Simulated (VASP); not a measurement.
A run of VASP 6.6.1 is set up as follows.

INCAR

```
PREC     = Accurate       # precision mode
ENCUT    = 420            # plane-wave cutoff, eV
EDIFF    = 1E-6           # SCF threshold, eV
ISMEAR   = 0              # smearing method
SIGMA    = 0.01           # smearing width, eV
LREAL    = False          # projectors in reciprocal space
LASPH    = True           # aspherical terms in the spheres
NELM     = 120            # most SCF steps
ALGO     = Normal         # electronic algorithm
ISIF     = 2              # what is computed and relaxed
LWAVE    = False          # write WAVECAR
LCHARG   = False          # write CHGCAR
GGA      = PE             # functional
NBANDS   = 26             # bands
GGA_COMPAT= False
```

File KPOINTS:

```
Automatic mesh
0
Gamma
  3 3 3
```

Contents of POSCAR:

```
BP
1.0
    0.0000000000      4.5380000000      4.5380000000
    4.5380000000      0.0000000000      4.5380000000
    2.2690000000      2.2690000000      0.0000000000
B P
4 4
Direct
    0.0044323491      0.0043680035     -0.0012639929
    0.0055196122      0.4998151168      0.0077668576
    0.5053992948     -0.0145061701      0.0060691935
    0.4904248568      0.5020960776     -0.0005037461
    0.1271437858      0.1308826576      0.2369997796
    0.1252697223      0.6254726752      0.2588594094
    0.6214789555      0.1229205597      0.2658591891
    0.6240914500      0.6235956368      0.2340696342
```

Potentials or basis: VASP PAW PBE potentials, release 64 (B, P).

Command:

```console
$ cat potpaw_PBE.64/B/POTCAR potpaw_PBE.64/P/POTCAR > POTCAR
$ mpirun -np 1 vasp_std > vasp.out
```

Estimate the pressure.

2.0 GPa.

What does it give for the band gap on the k mesh?

1.16 eV.

Forces in eV/Å, atoms in the order of the input:
```
B   -0.198 -0.690 -0.471
B    0.034 -0.711 -0.212
B    1.240 -0.451  0.795
B   -0.843  0.396  0.441
P    0.090  1.041 -0.493
P    0.488 -0.393  0.157
P   -0.905 -0.247  0.329
P    0.095  1.054 -0.546
```

Caveat: the k points lie up to 0.65 Å⁻¹ apart; an odd mesh through Γ misses points on the zone boundary, where band edges can lie; forces of over 1 eV/Å act on the atoms, so gaps and moduli don't describe the material at rest.

Cost: the PBE single point behind this (8 atoms in its input) took 85 s (wall time) on one MPI rank of AMD EPYC 7571. The host was shared with other jobs.
